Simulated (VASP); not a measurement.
# SrO (Fm-3m) in VASP: notebook

SrO is run at these levels: r2SCAN, HSE06; tasks: single point.

Everything below comes from runs of VASP 6.6.1. Logs are shortened: lines on timing, memory, paths and dates and some standing lists are left out, and cuts for length are marked.

**1. The cell of the first run**

The structure is cubic, space group Fm-3m (No. 225). Conventional cell: a = 5.123 Å, b = 5.123 Å, c = 5.123 Å, α = 90.00°, β = 90.00°, γ = 90.00°. O (site symmetry m-3m) has 6 Sr at 2.56 Å within 3.4 Å. Within 3.4 Å of Sr (site symmetry m-3m) lie 6 O at 2.56 Å.

**2. Single point, r2SCAN**

Contents of POSCAR:

```
SrO
1.0
   10.2454930000      0.0000000000      0.0000000000
    0.0000000000     10.2454930000      0.0000000000
    0.0000000000      0.0000000000     10.2454930000
O Sr
32 32
Direct
    0.2500000000      0.0000000000      0.0000000000
    0.2500000000      0.0000000000      0.5000000000
    0.2500000000      0.5000000000      0.0000000000
    0.2500000000      0.5000000000      0.5000000000
    0.7500000000      0.0000000000      0.0000000000
    0.7500000000      0.0000000000      0.5000000000
    0.7500000000      0.5000000000      0.0000000000
    0.7500000000      0.5000000000      0.5000000000
    0.0000000000      0.2500000000      0.0000000000
    0.0000000000      0.2500000000      0.5000000000
    0.0000000000      0.7500000000      0.0000000000
    0.0000000000      0.7500000000      0.5000000000
    0.5000000000      0.2500000000      0.0000000000
    0.5000000000      0.2500000000      0.5000000000
    0.5000000000      0.7500000000      0.0000000000
    0.5000000000      0.7500000000      0.5000000000
    0.0000000000      0.0000000000      0.2500000000
    0.0000000000      0.0000000000      0.7500000000
    0.0000000000      0.5000000000      0.2500000000
    0.0000000000      0.5000000000      0.7500000000
    0.5000000000      0.0000000000      0.2500000000
    0.5000000000      0.0000000000      0.7500000000
    0.5000000000      0.5000000000      0.2500000000
    0.5000000000      0.5000000000      0.7500000000
    0.2500000000      0.2500000000      0.2500000000
    0.2500000000      0.2500000000      0.7500000000
    0.2500000000      0.7500000000      0.2500000000
    0.2500000000      0.7500000000      0.7500000000
    0.7500000000      0.2500000000      0.2500000000
    0.7500000000      0.2500000000      0.7500000000
    0.7500000000      0.7500000000      0.2500000000
    0.7500000000      0.7500000000      0.7500000000
    0.0000000000      0.0000000000      0.0000000000
    0.0000000000      0.0000000000      0.5000000000
    0.0000000000      0.5000000000      0.0000000000
    0.0000000000      0.5000000000      0.5000000000
    0.5000000000      0.0000000000      0.0000000000
    0.5000000000      0.0000000000      0.5000000000
    0.5000000000      0.5000000000      0.0000000000
    0.5000000000      0.5000000000      0.5000000000
    0.2500000000      0.2500000000      0.0000000000
    0.2500000000      0.2500000000      0.5000000000
    0.2500000000      0.7500000000      0.0000000000
    0.2500000000      0.7500000000      0.5000000000
    0.7500000000      0.2500000000      0.0000000000
    0.7500000000      0.2500000000      0.5000000000
    0.7500000000      0.7500000000      0.0000000000
    0.7500000000      0.7500000000      0.5000000000
    0.2500000000      0.0000000000      0.2500000000
    0.2500000000      0.0000000000      0.7500000000
    0.2500000000      0.5000000000      0.2500000000
    0.2500000000      0.5000000000      0.7500000000
    0.7500000000      0.0000000000      0.2500000000
    0.7500000000      0.0000000000      0.7500000000
    0.7500000000      0.5000000000      0.2500000000
    0.7500000000      0.5000000000      0.7500000000
    0.0000000000      0.2500000000      0.2500000000
    0.0000000000      0.2500000000      0.7500000000
    0.0000000000      0.7500000000      0.2500000000
    0.0000000000      0.7500000000      0.7500000000
    0.5000000000      0.2500000000      0.2500000000
    0.5000000000      0.2500000000      0.7500000000
    0.5000000000      0.7500000000      0.2500000000
    0.5000000000      0.7500000000      0.7500000000
```

Contents of INCAR.step1:

```
ALGO = Normal ; EDIFF = 1E-5
ENCUT = 770 ; GGA = PE
GGA_COMPAT = False ; ISMEAR = -1
ISYM = -1 ; KPAR = 1
LASPH = True ; LCHARG = False
LREAL = Auto ; LWAVE = True
NBANDS = 294 ; NELM = 120
PREC = Accurate ; SIGMA = 0.05
```

Contents of INCAR.step2:

```
ALGO = Normal ; EDIFF = 1E-6
ENCUT = 770 ; GGA_COMPAT = False
ISIF = 2 ; ISMEAR = -1
ISTART = 1 ; ISYM = -1
KPAR = 1 ; LASPH = True
LCHARG = False ; LMIXTAU = True
LREAL = Auto ; LWAVE = False
METAGGA = R2SCAN ; NBANDS = 294
NELM = 120 ; PREC = Accurate
SIGMA = 0.05
```

Contents of KPOINTS:

```
explicit points
1
Reciprocal
  0.25000000   0.25000000   0.25000000 1
```

Potentials or basis: VASP PAW PBE potentials, release 64 (O, Sr_sv).

On the command line:

```bash
> cat potpaw_PBE.64/O/POTCAR potpaw_PBE.64/Sr_sv/POTCAR > POTCAR
> cp INCAR.step1 INCAR
> mpirun -np 4 vasp_std > vasp.out
> cp INCAR.step2 INCAR
> mpirun -np 4 vasp_std > vasp.out
```

OUTCAR:

```text
EDIFF = 1E-6
   ENCUT = 770
   ISIF = 2
   ISMEAR = -1
   ISTART = 1
   ISYM = -1
   LASPH = True
   LREAL = Auto
   METAGGA = R2SCAN
   NELM = 120
   PREC = Accurate

 ion  position               nearest neighbor table
   1  0.250  0.000  0.000-  33 2.56  37 2.56  41 2.56  43 2.56  49 2.56  50 2.56
   2  0.250  0.000  0.500-  34 2.56  38 2.56  42 2.56  44 2.56  49 2.56  50 2.56
   3  0.250  0.500  0.000-  35 2.56  39 2.56  41 2.56  43 2.56  51 2.56  52 2.56
   4  0.250  0.500  0.500-  36 2.56  40 2.56  42 2.56  44 2.56  51 2.56  52 2.56
   5  0.750  0.000  0.000-  33 2.56  37 2.56  45 2.56  47 2.56  53 2.56  54 2.56
   6  0.750  0.000  0.500-  34 2.56  38 2.56  46 2.56  48 2.56  53 2.56  54 2.56
[... 67 lines left out ...]
                            37 3.62  38 3.62  45 3.62  46 3.62  47 3.62  48 3.62  57 3.62  59 3.62
  54  0.750  0.000  0.750-   5 2.56   6 2.56  18 2.56  22 2.56  30 2.56  32 2.56  33 3.62  34 3.62
                            37 3.62  38 3.62  45 3.62  46 3.62  47 3.62  48 3.62  58 3.62  60 3.62
  55  0.750  0.500  0.250-   7 2.56   8 2.56  19 2.56  23 2.56  29 2.56  31 2.56  35 3.62  36 3.62
                            39 3.62  40 3.62  45 3.62  46 3.62  47 3.62  48 3.62  57 3.62  59 3.62
  56  0.750  0.500  0.750-   7 2.56   8 2.56  20 2.56  24 2.56  30 2.56  32 2.56  35 3.62  36 3.62
                            39 3.62  40 3.62  45 3.62  46 3.62  47 3.62  48 3.62  58 3.62  60 3.62
  57  0.000  0.250  0.250-   9 2.56  10 2.56  17 2.56  19 2.56  25 2.56  29 2.56  33 3.62  34 3.62
                            35 3.62  36 3.62  41 3.62  42 3.62  45 3.62  46 3.62  49 3.62  51 3.62
  58  0.000  0.250  0.750-   9 2.56  10 2.56  18 2.56  20 2.56  26 2.56  30 2.56  33 3.62  34 3.62
                            35 3.62  36 3.62  41 3.62  42 3.62  45 3.62  46 3.62  50 3.62  52 3.62
  59  0.000  0.750  0.250-  11 2.56  12 2.56  17 2.56  19 2.56  27 2.56  31 2.56  33 3.62  34 3.62
                            35 3.62  36 3.62  43 3.62  44 3.62  47 3.62  48 3.62  49 3.62  51 3.62
  60  0.000  0.750  0.750-  11 2.56  12 2.56  18 2.56  20 2.56  28 2.56  32 2.56  33 3.62  34 3.62
                            35 3.62  36 3.62  43 3.62  44 3.62  47 3.62  48 3.62  50 3.62  52 3.62
  61  0.500  0.250  0.250-  13 2.56  14 2.56  21 2.56  23 2.56  25 2.56  29 2.56  37 3.62  38 3.62
                            39 3.62  40 3.62  41 3.62  42 3.62  45 3.62  46 3.62  49 3.62  51 3.62
  62  0.500  0.250  0.750-  13 2.56  14 2.56  22 2.56  24 2.56  26 2.56  30 2.56  37 3.62  38 3.62
                            39 3.62  40 3.62  41 3.62  42 3.62  45 3.62  46 3.62  50 3.62  52 3.62
  63  0.500  0.750  0.250-  15 2.56  16 2.56  21 2.56  23 2.56  27 2.56  31 2.56  37 3.62  38 3.62
                            39 3.62  40 3.62  43 3.62  44 3.62  47 3.62  48 3.62  49 3.62  51 3.62
  64  0.500  0.750  0.750-  15 2.56  16 2.56  22 2.56  24 2.56  28 2.56  32 2.56  37 3.62  38 3.62
                            39 3.62  40 3.62  43 3.62  44 3.62  47 3.62  48 3.62  50 3.62  52 3.62

IMPORTANT INFORMATION: All symmetrisations will be switched off!
NOSYMM: (Re-)initialisation of all symmetry stuff for point group C_1.

----------------------------------------------------------------------------------------

                                     Primitive cell

  volume of cell :    1075.4707

  direct lattice vectors                    reciprocal lattice vectors
    10.245493000  0.000000000  0.000000000     0.097603893  0.000000000  0.000000000
     0.000000000 10.245493000  0.000000000     0.000000000  0.097603893  0.000000000
     0.000000000  0.000000000 10.245493000     0.000000000  0.000000000  0.097603893

  length of vectors
    10.245493000 10.245493000 10.245493000     0.097603893  0.097603893  0.097603893

  position of ions in fractional coordinates (direct lattice)
     0.250000000  0.000000000  0.000000000
     0.250000000  0.000000000  0.500000000
     0.250000000  0.500000000  0.000000000
     0.250000000  0.500000000  0.500000000
     0.750000000  0.000000000  0.000000000
     0.750000000  0.000000000  0.500000000
[... 56 lines left out ...]
     0.500000000  0.750000000  0.250000000
     0.500000000  0.750000000  0.750000000

  ion indices of the primitive-cell ions
   primitive index   ion index
                 1           1
                 2           2
                 3           3
                 4           4
                 5           5
                 6           6
[... 56 lines left out ...]
                63          63
                64          64

----------------------------------------------------------------------------------------

 KPOINTS: explicit points

Read explicit list of k-points.

 Found      1 k-points:

 Following reciprocal coordinates:
            Coordinates               Weight
  0.250000  0.250000  0.250000      1.000000
   k-points           NKPTS =      1   k-points in BZ     NKDIM =      1   number of bands    NBANDS=    296
   number of dos      NEDOS =    301   number of ions     NIONS =     64
   total plane-waves  NPLWV = 884736
   dimension x,y,z NGX =    96 NGY =   96 NGZ =   96
   dimension x,y,z NGXF=   192 NGYF=  192 NGZF=  192
   ions per type =              32  32
   NGX,Y,Z   is equivalent  to a cutoff of  15.58, 15.58, 15.58 a.u.
   NGXF,Y,Z  is equivalent  to a cutoff of  31.15, 31.15, 31.15 a.u.
 SYSTEM =  unknown system
   PREC   = accura    normal or accurate (medium, high low for compatibility)
   ISTART =      1    job   : 0-new  1-cont  2-samecut
   ICHARG =      0    charge: 1-file 2-atom 10-const
   ISPIN  =      1    spin polarized calculation?
   LNONCOLLINEAR =      F non collinear calculations
   LSORBIT =      F    spin-orbit coupling
   LASPH  =      T    aspherical Exc in radial PAW
   ENCUT  =  770.0 eV  56.59 Ry    7.52 a.u.  23.18 23.18 23.18*2*pi/ulx,y,z
   NELM   =    120;   NELMIN=  2; NELMDL=  0     # of ELM steps
   EDIFF  = 0.1E-05   stopping-criterion for ELM
   LREAL  =      T    real-space projection
   EDIFFG = 0.1E-04   stopping-criterion for IOM
   NSW    =      0    number of steps for IOM
   IBRION =     -1    ionic relax: 0-MD 1-quasi-New 2-CG
   NFREE  =      0    steps in history (QN), initial steepest desc. (CG)
   ISIF   =      2    stress and relaxation
   ISYM   =     -1    0-nonsym 1-usesym 2-fastsym
   POTIM  = 0.5000    time-step for ionic-motion
   TEBEG  =    0.0;   TEEND  =   0.0 temperature during run
   PSTRESS=    0.0 pullay stress
   NELECT =     512.0000    total number of electrons
   NUPDOWN=      -1.0000    fix difference up-down
   EMIN   =  10.00;   EMAX   =-10.00  energy-range for DOS
   EFERMI =   0.00;   METHOD = LEGACY
   ISMEAR =    -1;   SIGMA  =   0.05  broadening in eV -4-tet -1-fermi 0-gaus
   EFERMI_NEDOS =   21; number of points for ismear=-14 and -15
   IALGO  =     38    algorithm
   IMIX   =      4    mixing-type and parameters
     AMIX     =   0.40;   BMIX     =  1.00
     AMIX_MAG =   1.60;   BMIX_MAG =  1.00
  volume/ion in A,a.u.               =      16.80       113.40
  Fermi-wavevector in a.u.,A,eV,Ry     =   1.278298  2.415632 22.232527  1.634045
  Thomas-Fermi vector in A             =   2.410848
   LORBIT       =      0    0 simple, 1 ext, 2 COOP (PROOUT), +10 PAW based schemes
   METAGGA = R2SCAN    functional components
   LHFCALC =     F    Hartree Fock is set to
   AEXX    =    0.0000 exact exchange contribution
   IVDW    =     0    specifies the selected vdW correction
   LEPSILON=     F    determine dielectric tensor
   LRPA    =     F    only Hartree local field effects (RPA)
 non-spin polarized calculation
  energy-cutoff  :      770.00
  volume of cell :     1075.47
 maximum number of plane-waves:     52212
 NGX is ok and might be reduce to    96

 number of electron     512.0000028 magnetization

 Free energy of the ion-electron system (eV)
  ---------------------------------------------------
  ext. energy  EPLUGINS =         0.00000000
  ---------------------------------------------------
  free energy    TOTEN  =      -865.73407577 eV

  energy without entropy =     -865.73407577  energy(sigma->0) =     -865.73407577

 E-fermi :   2.4856     XC(G=0): -10.6429

 val. band max:        1.1930339571   @ k =   0.2500   0.2500   0.2500
 cond. band min:       5.6392398049   @ k =   0.2500   0.2500   0.2500
 fundamental gap:      4.4462058478
 Fermi energy:         2.4855814599

 k-point     1 :       0.2500    0.2500    0.2500
  band No.  band energies     occupation
      1     -32.0161      2.00000
      2     -31.9681      2.00000
      3     -31.9681      2.00000
      4     -31.9681      2.00000
      5     -31.9333      2.00000
      6     -31.9333      2.00000
[... 260 lines left out ...]
    267       7.0949      0.00000
    268       7.0949      0.00000
 [bands above 268 left out]

------------------------ aborting loop because EDIFF is reached ----------------------------------------

  FORCE on cell =-STRESS in cart. coord.  units (eV):
  Direction    XX          YY          ZZ          XY          YZ          ZX
  --------------------------------------------------------------------------------------
  -------------------------------------------------------------------------------------
  Total       17.5058013     17.5057945     17.5057963     -0.1309366     -0.1309419     -0.1309483
  in kB       26.0791838     26.0791736     26.0791763     -0.1950622     -0.1950701     -0.1950796
  external PRESSURE =      26.0791779 kB  Pullay stress =       0.0000000 kB

 VOLUME and BASIS-vectors are now :
 -----------------------------------------------------------------------------
  energy-cutoff  :      770.00
  volume of cell :     1075.47
      direct lattice vectors                 reciprocal lattice vectors
    10.245493000  0.000000000  0.000000000     0.097603893  0.000000000  0.000000000
     0.000000000 10.245493000  0.000000000     0.000000000  0.097603893  0.000000000
     0.000000000  0.000000000 10.245493000     0.000000000  0.000000000  0.097603893

 POSITION                                       TOTAL-FORCE (eV/Angst)
 -----------------------------------------------------------------------------------
      2.56137      0.00000      0.00000        -0.000002      0.000004     -0.000001
      2.56137      0.00000      5.12275         0.000001     -0.000002      0.000000
      2.56137      5.12275      0.00000        -0.000002     -0.000004      0.000004
      2.56137      5.12275      5.12275         0.000001      0.000001     -0.000005
      7.68412      0.00000      0.00000         0.000002      0.000002     -0.000004
      7.68412      0.00000      5.12275        -0.000002     -0.000003      0.000005
[... 56 lines left out ...]
      5.12275      7.68412      2.56137        -0.000002     -0.000002      0.000003
      5.12275      7.68412      7.68412         0.000000      0.000001     -0.000001
 -----------------------------------------------------------------------------------
    total drift:                                0.000002      0.000001     -0.000003

  FREE ENERGIE OF THE ION-ELECTRON SYSTEM (eV)
  ---------------------------------------------------
  free  energy   TOTEN  =      -865.7340757694 eV

  energy  without entropy=     -865.7340757693  energy(sigma->0) =     -865.73407577
```

Wall time 14 min (4 MPI ranks of Intel Xeon 6975P-C (Granite Rapids), shared host); peak memory 0.75 GiB.

Results:

| Quantity | Value |
| --- | --- |
| Free energy | -865.7341 eV |
| Pressure | 2.6 GPa |
| Band gap on the k mesh | 4.45 eV |

Caveat: the PAW data sets were made with another functional, which shifts forces and pressure a little; a shifted mesh leaves out Γ, where band edges can lie. A k mesh can miss the band edges.

**3. Single point, HSE06**

POSCAR is that of step 2.

Contents of INCAR.step1:

```
ALGO = Normal
EDIFF = 1E-5
ENCUT = 520
GGA = PE
GGA_COMPAT = False
ISIF = 2
ISMEAR = -1
ISYM = -1
KPAR = 1
LASPH = True
LCHARG = False
LREAL = Auto
LWAVE = True
NBANDS = 294
NELM = 120
PREC = Accurate
SIGMA = 0.05
```

Contents of INCAR.step2:

```
ALGO = Normal
EDIFF = 1E-6
ENCUT = 520
GGA = PE
GGA_COMPAT = False
HFSCREEN = 0.2079
ISIF = 2
ISMEAR = -1
ISTART = 1
ISYM = -1
KPAR = 1
LASPH = True
LCHARG = False
LHFCALC = True
LREAL = Auto
LWAVE = False
NBANDS = 294
NELM = 120
PREC = Accurate
PRECFOCK = Fast
SIGMA = 0.05
```

KPOINTS is that of step 2.

Potentials or basis: VASP PAW PBE potentials, release 64 (O, Sr_sv).

On the command line:

```bash
> cat potpaw_PBE.64/O/POTCAR potpaw_PBE.64/Sr_sv/POTCAR > POTCAR
> cp INCAR.step1 INCAR
> mpirun -np 4 vasp_std > vasp.out
> cp INCAR.step2 INCAR
> mpirun -np 4 vasp_std > vasp.out
```

Wall time 21 min (4 MPI ranks of Intel Xeon 6975P-C (Granite Rapids), shared host); peak memory 0.87 GiB.

The run converged. Its results:

```yaml
Free_energy: -454.0793 eV
Pressure: 2.2 GPa
Band_gap_on_the_k_mesh: 5.49 eV
```

Levels at points of the mesh, in eV from the valence-band top:
| k point | band 252 | band 253 | band 254 | band 255 | band 256 | band 257 | band 258 | band 259 | band 260 | band 261 |
| --- | --- | --- | --- | --- | --- | --- | --- | --- | --- | --- |
| (0.25, 0.25, 0.25) | -0.05 | -0.05 | -0.05 | 0.00 | 0.00 | 5.49 | 5.49 | 5.49 | 6.06 | 6.06 |

Caveat: the PAW data sets were made with another functional, which shifts forces and pressure a little; a shifted mesh leaves out Γ, where band edges can lie. A k mesh can miss the band edges.
